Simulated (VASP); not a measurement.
Here is a VASP 6.6.1 calculation.

File POSCAR:

```
TiC
1.0
    0.0000000000      2.0087984892      2.0087984892
    2.0087984892      0.0000000000      2.0087984892
    2.0087984892      2.0087984892      0.0000000000
Ti C
1 1
Direct
    0.0000000000      0.0000000000      0.0000000000
    0.5000000000      0.5000000000      0.5000000000
```

INCAR.step1

```
ALGO = Normal
EDIFF = 1E-5
ENCUT = 660
GGA = PE
GGA_COMPAT = F
ISMEAR = -1
LASPH = T
LCHARG = F
LREAL = F
LWAVE = T
NBANDS = 15
NELM = 120
PREC = Accurate
SIGMA = 0.1
```

INCAR.step2

```
ALGO = Normal
EDIFF = 1E-6
ENCUT = 660
GGA_COMPAT = F
ISIF = 2
ISMEAR = -1
ISTART = 1
LASPH = T
LCHARG = F
LMIXTAU = T
LREAL = F
LWAVE = F
METAGGA = R2SCAN
NBANDS = 15
NELM = 120
PREC = Accurate
SIGMA = 0.1
```

KPOINTS

```
k-points
0
Gamma
  15 15 15
```

Potentials or basis: VASP PAW PBE potentials, release 64 (Ti_sv, C).

Command:

```bash
$ cat potpaw_PBE.64/Ti_sv/POTCAR potpaw_PBE.64/C/POTCAR > POTCAR
$ cp INCAR.step1 INCAR
$ mpirun -np 1 vasp_std > vasp.out
$ cp INCAR.step2 INCAR
$ mpirun -np 1 vasp_std > vasp.out
```

**Question.** Estimate the band gap on the k mesh.

**Answer.** Zero (bands 8 and 9 overlap by 1.40 eV).

**Question.** What does it give for the pressure?

**Answer.** 91.9 GPa.

Caveat: the cell stands under pressure; the PAW data sets were made with another functional, which shifts forces and pressure a little.

Run time: the r2SCAN single point behind this (2 atoms in its input) took 72 s of wall time on one MPI rank of Intel Xeon 8481C. The host was shared, so the time is rough.
